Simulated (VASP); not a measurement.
# Mn (P6_3/mmc) in VASP: further runs

Mn is run at these levels: LDA; tasks: single point.

Program: VASP 6.6.1. These are calculated values, not measurements. Logs are shortened: lines on timing, memory, paths and dates and some standing lists are left out, and cuts for length are marked.

**1. The cell of the first run**

Symmetry: P6_3/mmc, No. 194, hexagonal system. The conventional cell has a = 2.400 Å, b = 2.400 Å, c = 3.870 Å, α = 90.00°, β = 90.00°, γ = 120.00°. Within 3.1 Å of Mn (site symmetry -6m2) lie 12 Mn at 2.38 to 2.40 Å.

**2. Single point, LDA (volume scaled by 0.96)**

File INCAR:

```
ALGO = Normal
EDIFF = 1E-7
ENCUT = 520
GGA = CA
ISIF = 2
ISMEAR = -1
LASPH = T
LCHARG = T
LELF = T
LREAL = F
LVHAR = T
LWAVE = F
NBANDS = 20
NELM = 100
PREC = Accurate
SIGMA = 0.1
```

File KPOINTS:

```
k-points
0
Gamma
  17 17 9
```

File POSCAR:

```
Mn
1.0
    2.3997017335      0.0000000000      0.0000000000
   -1.1998508667      2.0782026627      0.0000000000
    0.0000000000      0.0000000000      3.8696270661
Mn
2
Direct
    0.3333333333      0.6666666667      0.2500000000
    0.6666666667      0.3333333333      0.7500000000
```

Potentials or basis: VASP PAW LDA potentials, release 64 (Mn_pv).

Launch:

```bash
> cat potpaw_LDA.64/Mn_pv/POTCAR > POTCAR
> mpirun -np 1 vasp_std > vasp.out
```

OUTCAR:

```text
EDIFF = 1E-7
   ENCUT = 520
   GGA = CA
   ISIF = 2
   ISMEAR = -1
   LASPH = T
   LREAL = F
   NELM = 100
   PREC = Accurate

 ion  position               nearest neighbor table
   1  0.333  0.667  0.250-   2 2.38   2 2.38   2 2.38   2 2.38   2 2.38   2 2.38
   2  0.667  0.333  0.750-   1 2.38   1 2.38   1 2.38   1 2.38   1 2.38   1 2.38

  LATTYP: Found a hexagonal cell.
 ALAT       =     2.3997017335
 C/A-ratio  =     1.6125450143

  Lattice vectors:

 A1 = (   2.3997017335,   0.0000000000,   0.0000000000)
 A2 = (  -1.1998508667,   2.0782026627,   0.0000000000)
 A3 = (   0.0000000000,   0.0000000000,   3.8696270661)

Analysis of symmetry for initial positions (statically):
=====================================================================
 Subroutine PRICEL returns:
 Original cell was already a primitive cell.

 Routine SETGRP: Setting up the symmetry group for a
 hexagonal supercell.

 Subroutine GETGRP returns: Found 24 space group operations
 (whereof 12 operations were pure point group operations)
 out of a pool of 24 trial point group operations.

The static configuration has the point symmetry D_3d.
 The point group associated with its full space group is D_6h.

Analysis of symmetry for dynamics (positions and initial velocities):
=====================================================================
 Subroutine PRICEL returns:
 Original cell was already a primitive cell.

 Routine SETGRP: Setting up the symmetry group for a
 hexagonal supercell.

 Subroutine GETGRP returns: Found 24 space group operations
 (whereof 12 operations were pure point group operations)
 out of a pool of 24 trial point group operations.

The dynamic configuration has the point symmetry D_3d.
 The point group associated with its full space group is D_6h.

 Subroutine INISYM returns: Found 24 space group operations
 (whereof 12 operations are pure point group operations),
 and found     1 'primitive' translations

----------------------------------------------------------------------------------------

                                     Primitive cell

  volume of cell :      19.2981

  direct lattice vectors                    reciprocal lattice vectors
     2.399701734  0.000000000  0.000000000     0.416718455  0.240592512  0.000000000
    -1.199850867  2.078202663  0.000000000     0.000000000  0.481185025  0.000000000
     0.000000000  0.000000000  3.869627066     0.000000000  0.000000000  0.258422836

[... 74 lines left out ...]
   PREC   = accura    normal or accurate (medium, high low for compatibility)
   ISTART =      0    job   : 0-new  1-cont  2-samecut
   ICHARG =      2    charge: 1-file 2-atom 10-const
   ISPIN  =      1    spin polarized calculation?
   LNONCOLLINEAR =      F non collinear calculations
   LSORBIT =      F    spin-orbit coupling
   LASPH  =      T    aspherical Exc in radial PAW
   ENCUT  =  520.0 eV  38.22 Ry    6.18 a.u.   4.46  4.46  7.19*2*pi/ulx,y,z
   NELM   =    100;   NELMIN=  2; NELMDL= -5     # of ELM steps
   EDIFF  = 0.1E-06   stopping-criterion for ELM
   LREAL  =      F    real-space projection
   EDIFFG = 0.1E-05   stopping-criterion for IOM
   NSW    =      0    number of steps for IOM
   IBRION =     -1    ionic relax: 0-MD 1-quasi-New 2-CG
   NFREE  =      0    steps in history (QN), initial steepest desc. (CG)
   ISIF   =      2    stress and relaxation
   ISYM   =      2    0-nonsym 1-usesym 2-fastsym
   POTIM  = 0.5000    time-step for ionic-motion
   TEBEG  =    0.0;   TEEND  =   0.0 temperature during run
   PSTRESS=    0.0 pullay stress
   NELECT =      26.0000    total number of electrons
   NUPDOWN=      -1.0000    fix difference up-down
   EMIN   =  10.00;   EMAX   =-10.00  energy-range for DOS
   EFERMI =   0.00;   METHOD = LEGACY
   ISMEAR =    -1;   SIGMA  =   0.10  broadening in eV -4-tet -1-fermi 0-gaus
   EFERMI_NEDOS =   21; number of points for ismear=-14 and -15
   IALGO  =     38    algorithm
   IMIX   =      4    mixing-type and parameters
     AMIX     =   0.40;   BMIX     =  1.00
     AMIX_MAG =   1.60;   BMIX_MAG =  1.00
  volume/ion in A,a.u.               =       9.65        65.11
  Fermi-wavevector in a.u.,A,eV,Ry     =   1.808123  3.416856 44.481623  3.269307
  Thomas-Fermi vector in A             =   2.867265
   LORBIT       =      0    0 simple, 1 ext, 2 COOP (PROOUT), +10 PAW based schemes
   GGA     = CA    functional components
   LHFCALC =     F    Hartree Fock is set to
   AEXX    =    0.0000 exact exchange contribution
   IVDW    =     0    specifies the selected vdW correction
   LEPSILON=     F    determine dielectric tensor
   LRPA    =     F    only Hartree local field effects (RPA)
 non-spin polarized calculation
  energy-cutoff  :      520.00
  volume of cell :       19.30
 maximum number of plane-waves:       543
 NGX is ok and might be reduce to    18
   NGX =  9   NGY =  9   NGZ = 15

 number of electron      25.9999986 magnetization

 Free energy of the ion-electron system (eV)
  ---------------------------------------------------
  ext. energy  EPLUGINS =         0.00000000
  ---------------------------------------------------
  free energy    TOTEN  =       -20.30627548 eV

  energy without entropy =      -20.22501929  energy(sigma->0) =      -20.26564739

 E-fermi :  11.7810     XC(G=0): -15.0391

 val. band max:       11.7782770122   @ k =   0.0588   0.0588   0.1111
 cond. band min:      11.7852388310   @ k =   0.3529  -0.0000   0.2222
 fundamental gap:      0.0069618189
 Fermi energy:        11.7810446031

 k-point     1 :       0.0000    0.0000    0.0000
  band No.  band energies     occupation
      1     -36.3000      2.00000
      2     -35.3388      2.00000
      3     -35.3388      2.00000
      4     -35.1877      2.00000
      5     -35.1877      2.00000
      6     -35.1622      2.00000
[... 541 lines left out ...]
     19      22.6281      0.00000
     20      27.0799      0.00000

 [... further k-points ...]
[... 5 lines left out ...]
  --------------------------------------------------------------------------------------
  -------------------------------------------------------------------------------------
  Total        1.8552466      1.8552466      1.8392105      0.0000000      0.0000000      0.0000000
  in kB      154.0273911    154.0273911    152.6960263      0.0000000      0.0000000      0.0000000
  external PRESSURE =     153.5836028 kB  Pullay stress =       0.0000000 kB

 VOLUME and BASIS-vectors are now :
 -----------------------------------------------------------------------------
  energy-cutoff  :      520.00
  volume of cell :       19.30
      direct lattice vectors                 reciprocal lattice vectors
     2.399701734  0.000000000  0.000000000     0.416718455  0.240592512  0.000000000
    -1.199850867  2.078202663  0.000000000     0.000000000  0.481185025  0.000000000
     0.000000000  0.000000000  3.869627066     0.000000000  0.000000000  0.258422836

 POSITION                                       TOTAL-FORCE (eV/Angst)
 -----------------------------------------------------------------------------------
     -0.00000      1.38547      0.96741         0.000000     -0.000000      0.000000
      1.19985      0.69273      2.90222        -0.000000      0.000000      0.000000
 -----------------------------------------------------------------------------------
    total drift:                               -0.000000      0.000000     -0.000000

  FREE ENERGIE OF THE ION-ELECTRON SYSTEM (eV)
  ---------------------------------------------------
  free  energy   TOTEN  =       -20.3062754829 eV

  energy  without entropy=      -20.2250192936  energy(sigma->0) =      -20.26564739
```

It took 28 s on 1 thread of AMD EPYC 9R45 (Zen 5), shared host; peak memory 0.13 GiB.

Results:

```
Free energy            : -20.3063 eV
Pressure               : 15.4 GPa
Band gap on the k mesh : zero (band 13 reaches 12.90 eV, above the bottom of band 14 at 10.61 eV)
```

Caveat: the cell differs from its parent crystal (volume scaled by 0.96); the run has no spin polarisation. Spin polarisation is off, so any magnetic state and its effect on volume and gap are missing.

**3. Single point, LDA**

This run uses another cell than the first one, of 10.05 Å³/atom, 1.042 times its volume.

File INCAR:

```
SYSTEM = Mn
PREC = Accurate
ENCUT = 520
EDIFF = 1E-6
ISMEAR = -1
SIGMA = 0.1
LREAL = .False.
LASPH = .True.
NELM = 60
ALGO = Normal
ISIF = 2
LWAVE = .False.
LCHARG = .False.
GGA = CA
NBANDS = 20
```

File KPOINTS:

```
regular mesh
0
Gamma
  17 17 9
  0 0 0
```

File POSCAR:

```
Mn
1.0
    2.4325784454      0.0000000000      0.0000000000
   -1.2162892227      2.1066747304      0.0000000000
    0.0000000000      0.0000000000      3.9226422439
Mn
2
Direct
    0.3333333333      0.6666666667      0.2500000000
    0.6666666667      0.3333333333      0.7500000000
```

Potentials or basis: VASP PAW LDA potentials, release 64 (Mn_pv).

Launch:

```bash
> cat potpaw_LDA.64/Mn_pv/POTCAR > POTCAR
> mpirun -np 1 vasp_std > vasp.out
```

OUTCAR:

```text
SYSTEM = Mn
   PREC = Accurate
   ENCUT = 520
   EDIFF = 1E-6
   ISMEAR = -1
   LREAL = .False.
   LASPH = .True.
   NELM = 60
   ISIF = 2
   GGA = CA

 ion  position               nearest neighbor table
   1  0.333  0.667  0.250-   2 2.41   2 2.41   2 2.41   2 2.41   2 2.41   2 2.41
   2  0.667  0.333  0.750-   1 2.41   1 2.41   1 2.41   1 2.41   1 2.41   1 2.41

  LATTYP: Found a hexagonal cell.
 ALAT       =     2.4325784454
 C/A-ratio  =     1.6125450142

  Lattice vectors:
[... 190 lines left out ...]
      1     -36.8383      2.00000
      2     -35.9965      2.00000
      3     -35.9965      2.00000
      4     -35.8624      2.00000
      5     -35.8624      2.00000
      6     -35.8385      2.00000
[... 541 lines left out ...]
     19      21.5288      0.00000
     20      25.9410      0.00000

 [... further k-points ...]
[... 5 lines left out ...]
  --------------------------------------------------------------------------------------
  -------------------------------------------------------------------------------------
  Total        0.0664744      0.0664744      0.0436431      0.0000000     -0.0000000      0.0000000
  in kB        5.2981259      5.2981259      3.4784282      0.0000000     -0.0000000      0.0000000
  external PRESSURE =       4.6915600 kB  Pullay stress =       0.0000000 kB

 VOLUME and BASIS-vectors are now :
 -----------------------------------------------------------------------------
  energy-cutoff  :      520.00
  volume of cell :       20.10
      direct lattice vectors                 reciprocal lattice vectors
     2.432578445  0.000000000  0.000000000     0.411086435  0.237340864  0.000000000
    -1.216289223  2.106674730  0.000000000     0.000000000  0.474681727  0.000000000
     0.000000000  0.000000000  3.922642244     0.000000000  0.000000000  0.254930207

 POSITION                                       TOTAL-FORCE (eV/Angst)
 -----------------------------------------------------------------------------------
     -0.00000      1.40445      0.98066         0.000000     -0.000000      0.000000
      1.21629      0.70222      2.94198        -0.000000      0.000000      0.000000
 -----------------------------------------------------------------------------------
    total drift:                                0.000000     -0.000000      0.000000

  FREE ENERGIE OF THE ION-ELECTRON SYSTEM (eV)
  ---------------------------------------------------
  free  energy   TOTEN  =       -20.3449960785 eV

  energy  without entropy=      -20.2588801281  energy(sigma->0) =      -20.30193810
```

stdout:

```text
POSCAR found type information on POSCAR Mn
 POSCAR found :  1 types and       2 ions
 scaLAPACK will be used
 LDA part: xc-table for (Slater(with rela. corr.)+CA(PZ))
 , standard interpolation
 POSCAR, INCAR and KPOINTS ok, starting setup
 FFT: planning ... GRIDC
 FFT: planning ... GRID_SOFT
 FFT: planning ... GRID
 WAVECAR not read
 entering main loop
```

Wall time 27 s (1 thread of AMD EPYC 9R45 (Zen 5), shared host); peak memory 0.13 GiB.

What came out:

* Free energy: -20.3450 eV
* Pressure: 0.5 GPa
* Band gap on the k mesh: zero (band 13 reaches 12.21 eV, above the bottom of band 14 at 10.05 eV)

Caveat: the run has no spin polarisation. Spin polarisation is off, so any magnetic state and its effect on volume and gap are missing.

(Continued in part 2 of 2.)
